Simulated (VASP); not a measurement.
Write the native input for VASP 6.6.1 that does the following.

```yaml
Task: single point
Functional: LDA
Potentials_or_basis: VASP PAW LDA potentials, release 64 (Zn, O_h)
Cutoff: 1340 eV
k_mesh: 8 × 8 × 4
Occupations: gaussian, width 0.01 eV
Spin: no spin polarisation
Dipole_correction: no
Further_INCAR_settings: ALGO = Normal; EDIFF = 1e-06; NBANDS = 26
```

The structure of ZnO lies in POSCAR:

```
ZnO
1.0
    3.1618046286      0.0000000000      0.0000000000
   -1.5809023143      2.7382031301      0.0000000000
    0.0000000000      0.0000000000      5.1129988516
Zn O
2 2
Direct
    0.3333333333      0.6666666667      0.5003524306
    0.6666666667      0.3333333333      0.0003524306
    0.6666666667      0.3333333333      0.3786575694
    0.3333333333      0.6666666667      0.8786575694
```

One way to write it, as run:

INCAR

```
ALGO = Normal ; EDIFF = 1E-6
ENCUT = 1340 ; GGA_COMPAT = F
ISIF = 2 ; ISMEAR = 0
LASPH = T ; LCHARG = F
LREAL = F ; LWAVE = F
NBANDS = 26 ; NELM = 120
PREC = Accurate ; SIGMA = 0.01
```

KPOINTS

```
k-points
0
Gamma
  8 8 4
```

Potentials or basis: VASP PAW LDA potentials, release 64 (Zn, O_h).

Launch:

```console
$ cat potpaw_LDA.64/Zn/POTCAR potpaw_LDA.64/O_h/POTCAR > POTCAR
$ mpirun -np 1 vasp_std > vasp.out
```

Results of the run:

- Pressure: 5.3 GPa
- Band gap on the k mesh: 0.85 eV

Caveat: the cell stands under pressure.

It took 110 s on 1 thread of AMD EPYC 7R13 Processor (Zen 3) (shared host), peak memory 0.29 GiB.
